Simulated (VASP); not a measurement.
# YRh2 (Fd-3m) in VASP: notebook, part 2 of 2

VASP 6.6.1. The steps go on from the part before.

**3. Single point, LDA**

INCAR reads:

```
SYSTEM = YRh2
PREC     = Accurate       ! precision mode
ENCUT    = 500            ! plane-wave cutoff, eV
EDIFF    = 1E-6           ! SCF threshold, eV
ISMEAR   = -1             ! smearing method
SIGMA    = 0.05           ! smearing width, eV
LREAL    = .False.        ! projectors in reciprocal space
LASPH    = .True.         ! aspherical terms in the spheres
NELM     = 120            ! most SCF steps
ALGO     = Normal         ! electronic algorithm
ISIF     = 2              ! what is computed and relaxed
LWAVE    = .False.        ! write WAVECAR
LCHARG   = .True.         ! write CHGCAR
LELF     = .True.         ! ELF
LVHAR    = .True.       
NBANDS   = 50             ! bands
GGA_COMPAT= .False.
```

KPOINTS reads:

```
Automatic mesh
0
Gamma
  8 8 8
  0 0 0
```

POSCAR reads:

```
YRh2
1.0
    0.0000000000      3.6908718891      3.6908718891
    3.6908718891      0.0000000000      3.6908718891
    3.6908718891      3.6908718891      0.0000000000
Y Rh
2 4
Direct
    0.0000000000      0.0000000000      0.0000000000
    0.2500000000      0.2500000000      0.2500000000
    0.6250000000      0.6250000000      0.6250000000
    0.1250000000      0.6250000000      0.6250000000
    0.6250000000      0.6250000000      0.1250000000
    0.6250000000      0.1250000000      0.6250000000
```

Potentials or basis: VASP PAW LDA potentials, release 64 (Y_sv, Rh_pv).

Command:

```console
$ cat potpaw_LDA.64/Y_sv/POTCAR potpaw_LDA.64/Rh_pv/POTCAR > POTCAR
$ mpirun -np 1 vasp_std > vasp.out
```

OUTCAR:

```text
SYSTEM = YRh2
   PREC = Accurate
   ENCUT = 500
   EDIFF = 1E-6
   ISMEAR = -1
   LREAL = .False.
   LASPH = .True.
   NELM = 120
   ISIF = 2

 ion  position               nearest neighbor table
   1  0.000  0.000  0.000-   5 3.06   5 3.06   4 3.06   5 3.06   6 3.06   3 3.06   3 3.06   4 3.06
                             6 3.06   6 3.06   3 3.06   4 3.06   2 3.20   2 3.20   2 3.20   2 3.20
   2  0.250  0.250  0.250-   4 3.06   5 3.06   6 3.06   5 3.06   5 3.06   6 3.06   3 3.06   4 3.06
                             3 3.06   3 3.06   4 3.06   6 3.06   1 3.20   1 3.20   1 3.20   1 3.20
   3  0.625  0.625  0.625-   4 2.61   5 2.61   6 2.61   5 2.61   6 2.61   4 2.61   1 3.06   2 3.06
                             1 3.06   2 3.06   1 3.06   2 3.06
   4  0.125  0.625  0.625-   3 2.61   5 2.61   6 2.61   3 2.61   5 2.61   6 2.61   1 3.06   2 3.06
                             2 3.06   1 3.06   2 3.06   1 3.06
   5  0.625  0.625  0.125-   3 2.61   3 2.61   4 2.61   6 2.61   6 2.61   4 2.61   1 3.06   2 3.06
                             1 3.06   2 3.06   1 3.06   2 3.06
   6  0.625  0.125  0.625-   3 2.61   5 2.61   3 2.61   4 2.61   5 2.61   4 2.61   1 3.06   2 3.06
                             1 3.06   2 3.06   1 3.06   2 3.06

  LATTYP: Found a face centered cubic cell.
 ALAT       =     7.3817437782

  Lattice vectors:

 A1 = (   0.0000000000,   3.6908718891,   3.6908718891)
 A2 = (   3.6908718891,   0.0000000000,   3.6908718891)
 A3 = (   3.6908718891,   3.6908718891,   0.0000000000)

Analysis of symmetry for initial positions (statically):
=====================================================================
 Subroutine PRICEL returns:
 Original cell was already a primitive cell.

 Routine SETGRP: Setting up the symmetry group for a
 face centered cubic supercell.

 Subroutine GETGRP returns: Found 48 space group operations
 (whereof 24 operations were pure point group operations)
 out of a pool of 48 trial point group operations.

The static configuration has the point symmetry T_d .
 The point group associated with its full space group is O_h .

Analysis of symmetry for dynamics (positions and initial velocities):
=====================================================================
 Subroutine PRICEL returns:
 Original cell was already a primitive cell.

 Routine SETGRP: Setting up the symmetry group for a
[... 143 lines left out ...]
   IVDW    =     0    specifies the selected vdW correction
   LEPSILON=     F    determine dielectric tensor
   LRPA    =     F    only Hartree local field effects (RPA)
 non-spin polarized calculation
  energy-cutoff  :      500.00
  volume of cell :      100.56
 maximum number of plane-waves:      2637
 NGX is ok and might be reduce to    40

 number of electron      81.9999978 magnetization

 Free energy of the ion-electron system (eV)
  ---------------------------------------------------
  ext. energy  EPLUGINS =         0.00000000
  ---------------------------------------------------
  free energy    TOTEN  =       -53.14662976 eV

  energy without entropy =      -53.12664780  energy(sigma->0) =      -53.13663878

 E-fermi :   8.5232     XC(G=0): -12.9075

 val. band max:        8.5202591625   @ k =   0.2500   0.2500   0.0000
 cond. band min:       8.6197900947   @ k =  -0.3750   0.3750   0.1250
 fundamental gap:      0.0995309322
 Fermi energy:         8.5232351724

 k-point     1 :       0.0000    0.0000    0.0000
  band No.  band energies     occupation
      1     -38.1338      2.00000
      2     -37.6716      2.00000
      3     -37.6716      2.00000
      4     -37.6716      2.00000
      5     -37.5150      2.00000
      6     -37.5150      2.00000
[... 1261 lines left out ...]
     49      11.6942      0.00000
     50      12.1659      0.00000

 [... further k-points ...]

------------------------ aborting loop because EDIFF is reached ----------------------------------------

  FORCE on cell =-STRESS in cart. coord.  units (eV):
  Direction    XX          YY          ZZ          XY          YZ          ZX
  --------------------------------------------------------------------------------------
  -------------------------------------------------------------------------------------
  Total        0.2476351      0.2476351      0.2476351     -0.0000000     -0.0000000      0.0000000
  in kB        3.9455342      3.9455342      3.9455342     -0.0000000     -0.0000000      0.0000000
  external PRESSURE =       3.9455342 kB  Pullay stress =       0.0000000 kB

 VOLUME and BASIS-vectors are now :
 -----------------------------------------------------------------------------
  energy-cutoff  :      500.00
  volume of cell :      100.56
      direct lattice vectors                 reciprocal lattice vectors
     0.000000000  3.690871889  3.690871889    -0.135469346  0.135469346  0.135469346
     3.690871889  0.000000000  3.690871889     0.135469346 -0.135469346  0.135469346
     3.690871889  3.690871889  0.000000000     0.135469346  0.135469346 -0.135469346

 POSITION                                       TOTAL-FORCE (eV/Angst)
 -----------------------------------------------------------------------------------
      0.00000      0.00000      0.00000         0.000000      0.000000      0.000000
      1.84544      1.84544      1.84544        -0.000000     -0.000000     -0.000000
      4.61359      4.61359      4.61359        -0.000000     -0.000000     -0.000000
      4.61359      2.76815      2.76815        -0.000000     -0.000000     -0.000000
      2.76815      2.76815      4.61359        -0.000000     -0.000000     -0.000000
      2.76815      4.61359      2.76815        -0.000000     -0.000000     -0.000000
 -----------------------------------------------------------------------------------
    total drift:                                0.000000      0.000000      0.000000

  FREE ENERGIE OF THE ION-ELECTRON SYSTEM (eV)
  ---------------------------------------------------
  free  energy   TOTEN  =       -53.1466297619 eV

  energy  without entropy=      -53.1266477987  energy(sigma->0) =      -53.13663878
```

Wall time 5.1 min (1 thread of Oxide Virtual Turin-like, shared host); peak memory 0.24 GiB.

What came out:

```
Free energy            : -53.1466 eV
Pressure               : 0.4 GPa
Band gap on the k mesh : zero (bands 41 and 42 overlap by 1.13 eV)
```

**4. Relaxation of cell and atoms, LDA**

This run uses another cell than the first one, of 17.56 Å³/atom.

INCAR reads:

```
PREC = Accurate
ENCUT = 500
EDIFF = 1E-7
ISMEAR = -1
SIGMA = 0.05
LREAL = False
LASPH = True
NELM = 120
ALGO = Normal
ISIF = 3
LWAVE = False
LCHARG = False
GGA = CA
IBRION = 2
NSW = 70
EDIFFG = -0.005
GGA_COMPAT = False
NELMIN = 4
```

KPOINTS reads:

```
regular mesh
0
Gamma
  8 8 8
```

POSCAR: that of step 3 with these lines changed.

```diff
@@ -2,5 +2,5 @@
 1.0
-    0.0000000000      3.6908718891      3.6908718891
-    3.6908718891      0.0000000000      3.6908718891
-    3.6908718891      3.6908718891      0.0000000000
+    0.0000000000      3.7490000000      3.7490000000
+    3.7490000000      0.0000000000      3.7490000000
+    3.7490000000      3.7490000000      0.0000000000
 Y Rh
```

Potentials or basis: VASP PAW LDA potentials, release 64 (Y_sv, Rh_pv).

Command:

```console
$ cat potpaw_LDA.64/Y_sv/POTCAR potpaw_LDA.64/Rh_pv/POTCAR > POTCAR
$ mpirun -np 1 vasp_std > vasp.out
```

OUTCAR:

```text
PREC = Accurate
   ENCUT = 500
   EDIFF = 1E-7
   ISMEAR = -1
   LREAL = False
   LASPH = True
   NELM = 120
   ISIF = 3
   GGA = CA
   IBRION = 2
   NSW = 70
   EDIFFG = -0.005
   NELMIN = 4

 ion  position               nearest neighbor table
   1  0.000  0.000  0.000-   3 3.11   5 3.11   6 3.11   3 3.11   4 3.11   5 3.11   3 3.11   4 3.11
                             6 3.11   4 3.11   5 3.11   6 3.11   2 3.25   2 3.25   2 3.25   2 3.25
   2  0.250  0.250  0.250-   4 3.11   5 3.11   6 3.11   3 3.11   4 3.11   6 3.11   3 3.11   4 3.11
                             5 3.11   3 3.11   5 3.11   6 3.11   1 3.25   1 3.25   1 3.25   1 3.25
   3  0.625  0.625  0.625-   4 2.65   5 2.65   6 2.65   5 2.65   6 2.65   4 2.65   1 3.11   2 3.11
                             1 3.11   2 3.11   1 3.11   2 3.11
   4  0.125  0.625  0.625-   3 2.65   5 2.65   6 2.65   3 2.65   5 2.65   6 2.65   2 3.11   1 3.11
                             1 3.11   2 3.11   2 3.11   1 3.11
   5  0.625  0.625  0.125-   3 2.65   3 2.65   4 2.65   6 2.65   6 2.65   4 2.65   1 3.11   2 3.11
                             1 3.11   2 3.11   1 3.11   2 3.11
   6  0.625  0.125  0.625-   3 2.65   5 2.65   3 2.65   4 2.65   5 2.65   4 2.65   2 3.11   1 3.11
                             2 3.11   2 3.11   1 3.11   1 3.11

  LATTYP: Found a face centered cubic cell.
 ALAT       =     7.4980000000

  Lattice vectors:

 A1 = (   0.0000000000,   3.7490000000,   3.7490000000)
 A2 = (   3.7490000000,   0.0000000000,   3.7490000000)
 A3 = (   3.7490000000,   3.7490000000,   0.0000000000)

Analysis of symmetry for initial positions (statically):
=====================================================================
 Subroutine PRICEL returns:
 Original cell was already a primitive cell.

 Routine SETGRP: Setting up the symmetry group for a
 face centered cubic supercell.

 Subroutine GETGRP returns: Found 48 space group operations
 (whereof 24 operations were pure point group operations)
 out of a pool of 48 trial point group operations.

The static configuration has the point symmetry T_d .
 The point group associated with its full space group is O_h .

Analysis of symmetry for dynamics (positions and initial velocities):
=====================================================================
 Subroutine PRICEL returns:
 Original cell was already a primitive cell.

 Routine SETGRP: Setting up the symmetry group for a
 face centered cubic supercell.

 Subroutine GETGRP returns: Found 48 space group operations
 (whereof 24 operations were pure point group operations)
 out of a pool of 48 trial point group operations.

The dynamic configuration has the point symmetry T_d .
 The point group associated with its full space group is O_h .

 Subroutine INISYM returns: Found 48 space group operations
 (whereof 24 operations are pure point group operations),
 and found     1 'primitive' translations

----------------------------------------------------------------------------------------

                                     Primitive cell

  volume of cell :     105.3844

  direct lattice vectors                    reciprocal lattice vectors
     0.000000000  3.749000000  3.749000000    -0.133368898  0.133368898  0.133368898
     3.749000000  0.000000000  3.749000000     0.133368898 -0.133368898  0.133368898
[... 75 lines left out ...]
   k-points           NKPTS =     29   k-points in BZ     NKDIM =     29   number of bands    NBANDS=     49
   number of dos      NEDOS =    301   number of ions     NIONS =      6
   total plane-waves  NPLWV =  64000
   dimension x,y,z NGX =    40 NGY =   40 NGZ =   40
   dimension x,y,z NGXF=    80 NGYF=   80 NGZF=   80
   ions per type =               2   4
   NGX,Y,Z   is equivalent  to a cutoff of  12.54, 12.54, 12.54 a.u.
   NGXF,Y,Z  is equivalent  to a cutoff of  25.08, 25.08, 25.08 a.u.
 SYSTEM =  unknown system
   PREC   = accura    normal or accurate (medium, high low for compatibility)
   ISTART =      0    job   : 0-new  1-cont  2-samecut
   ICHARG =      2    charge: 1-file 2-atom 10-const
   ISPIN  =      1    spin polarized calculation?
   LNONCOLLINEAR =      F non collinear calculations
   LSORBIT =      F    spin-orbit coupling
   LASPH  =      T    aspherical Exc in radial PAW
   ENCUT  =  500.0 eV  36.75 Ry    6.06 a.u.   9.67  9.67  9.67*2*pi/ulx,y,z
   NELM   =    120;   NELMIN=  4; NELMDL= -5     # of ELM steps
   EDIFF  = 0.1E-06   stopping-criterion for ELM
   LREAL  =      F    real-space projection
   EDIFFG = -.5E-02   stopping-criterion for IOM
   NSW    =     70    number of steps for IOM
   IBRION =      2    ionic relax: 0-MD 1-quasi-New 2-CG
   NFREE  =      1    steps in history (QN), initial steepest desc. (CG)
   ISIF   =      3    stress and relaxation
   ISYM   =      2    0-nonsym 1-usesym 2-fastsym
   POTIM  = 0.5000    time-step for ionic-motion
   TEBEG  =    0.0;   TEEND  =   0.0 temperature during run
   PSTRESS=    0.0 pullay stress
   NELECT =      82.0000    total number of electrons
   NUPDOWN=      -1.0000    fix difference up-down
   EMIN   =  10.00;   EMAX   =-10.00  energy-range for DOS
   EFERMI =   0.00;   METHOD = LEGACY
   ISMEAR =    -1;   SIGMA  =   0.05  broadening in eV -4-tet -1-fermi 0-gaus
   EFERMI_NEDOS =   21; number of points for ismear=-14 and -15
   IALGO  =     38    algorithm
   IMIX   =      4    mixing-type and parameters
     AMIX     =   0.40;   BMIX     =  1.00
     AMIX_MAG =   1.60;   BMIX_MAG =  1.00
  volume/ion in A,a.u.               =      17.56       118.53
  Fermi-wavevector in a.u.,A,eV,Ry     =   1.505754  2.845462 30.848420  2.267295
  Thomas-Fermi vector in A             =   2.616561
   LORBIT       =      0    0 simple, 1 ext, 2 COOP (PROOUT), +10 PAW based schemes
   GGA     = CA    functional components
   LHFCALC =     F    Hartree Fock is set to
   AEXX    =    0.0000 exact exchange contribution
   IVDW    =     0    specifies the selected vdW correction
   LEPSILON=     F    determine dielectric tensor
   LRPA    =     F    only Hartree local field effects (RPA)
 conjugate gradient relaxation of ions
 non-spin polarized calculation
  energy-cutoff  :      500.00
  volume of cell :      105.38
 maximum number of plane-waves:      2698
   NGX = 19   NGY = 19   NGZ = 19

--------------------------------------- Ionic step        1  -------------------------------------------

 number of electron      82.0000003 magnetization

 Free energy of the ion-electron system (eV)
  ---------------------------------------------------
  ext. energy  EPLUGINS =         0.00000000
  ---------------------------------------------------
  free energy    TOTEN  =       -53.03573661 eV

  energy without entropy =      -53.01362011  energy(sigma->0) =      -53.02467836

------------------------ aborting loop because EDIFF is reached ----------------------------------------

  FORCE on cell =-STRESS in cart. coord.  units (eV):
  Direction    XX          YY          ZZ          XY          YZ          ZX
  --------------------------------------------------------------------------------------
  -------------------------------------------------------------------------------------
  Total       -4.9347980     -4.9347980     -4.9347980      0.0000000     -0.0000000     -0.0000000
  in kB      -75.0245932    -75.0245932    -75.0245932      0.0000000     -0.0000000     -0.0000000
  external PRESSURE =     -75.0245932 kB  Pullay stress =       0.0000000 kB
[... 107 lines left out ...]
--------------------------------------- Ionic step        4  -------------------------------------------

 number of electron      81.9999976 magnetization

 Free energy of the ion-electron system (eV)
  ---------------------------------------------------
  ext. energy  EPLUGINS =         0.00000000
  ---------------------------------------------------
  free energy    TOTEN  =       -53.14827610 eV

  energy without entropy =      -53.12820358  energy(sigma->0) =      -53.13823984

 E-fermi :   8.4962     XC(G=0): -12.8955

 val. band max:        8.4932735123   @ k =   0.2500   0.2500   0.0000
 cond. band min:       8.5921031880   @ k =  -0.3750   0.3750   0.1250
 fundamental gap:      0.0988296757
 Fermi energy:         8.4962427889

 k-point     1 :       0.0000    0.0000    0.0000
  band No.  band energies     occupation
      1     -38.1521      2.00000
      2     -37.6927      2.00000
      3     -37.6927      2.00000
      4     -37.6927      2.00000
      5     -37.5370      2.00000
      6     -37.5370      2.00000
[... 1237 lines left out ...]
     48      11.1786      0.00000
     49      11.6621      0.00000

 [... further k-points ...]

------------------------ aborting loop because EDIFF is reached ----------------------------------------

  FORCE on cell =-STRESS in cart. coord.  units (eV):
  Direction    XX          YY          ZZ          XY          YZ          ZX
  --------------------------------------------------------------------------------------
  -------------------------------------------------------------------------------------
  Total       -0.0084583     -0.0084583     -0.0084583      0.0000000      0.0000000      0.0000000
  in kB       -0.1344757     -0.1344757     -0.1344757      0.0000000      0.0000000      0.0000000
  external PRESSURE =      -0.1344757 kB  Pullay stress =       0.0000000 kB
[... 21 lines left out ...]
  FREE ENERGIE OF THE ION-ELECTRON SYSTEM (eV)
  ---------------------------------------------------
  free  energy   TOTEN  =       -53.1482761019 eV

  energy  without entropy=      -53.1282035837  energy(sigma->0) =      -53.13823984

 reached required accuracy - stopping structural energy minimisation
```

Run time: 18 min. Hardware: 1 thread of Oxide Virtual Turin-like, shared host; peak memory 0.25 GiB.

Results:

- Free energy: -53.1483 eV
- Relaxed volume: 16.80 Å³/atom
- Relaxed cell: a = 5.223 Å, b = 5.223 Å, c = 5.223 Å, α = 60.00°, β = 60.00°, γ = 60.00°
- Space group after relaxing (to 0.1 Å): Fd-3m (No. 227)
- Energy gained by relaxing: 18.8 meV/atom
- Ionic steps: 4
- Pressure after relaxing: 0.0 GPa
- Band gap on the k mesh: zero (bands 41 and 42 overlap by 1.13 eV)

The path:
```tsv
step	energy change (eV)	largest force (eV/Å)	pressure (GPa)	volume (Å³)
1	0.0000	0.0000	-7.50	105.38
2	0.2537	0.0000	16.95	93.33
3	-0.1125	0.0000	-0.20	100.87
4	-0.1125	0.0000	-0.01	100.77
```

Final structure:
```
Y Rh
1.0
     0.00000    3.69352    3.69352
     3.69352    0.00000    3.69352
     3.69352    3.69352    0.00000
Y Rh
2 4
Direct
  0.00000 0.00000 0.00000
  0.25000 0.25000 0.25000
  0.62500 0.62500 0.62500
  0.12500 0.62500 0.62500
  0.62500 0.62500 0.12500
  0.62500 0.12500 0.62500
```

Levels at points of the mesh, in eV from the Fermi level:
```
           k point  band 38  band 39  band 40  band 41  band 42  band 43  band 44  band 45
(0.00, 0.00, 0.00)    -0.75    -0.54    -0.54     0.49     0.49     0.49     1.55     1.55
(0.50, 0.00, 0.00)    -0.87    -0.87    -0.44    -0.44     1.15     1.15     1.55     1.79
(0.50, 0.50, 0.00)    -1.89    -0.70    -0.70    -0.64    -0.64     0.64     0.64     2.32
```

LDA usually gives volumes a few per cent too small. Zero-point motion and thermal expansion aren't in these numbers.

The gap in the log of VASP goes by the Fermi energy; the results here count the filled bands.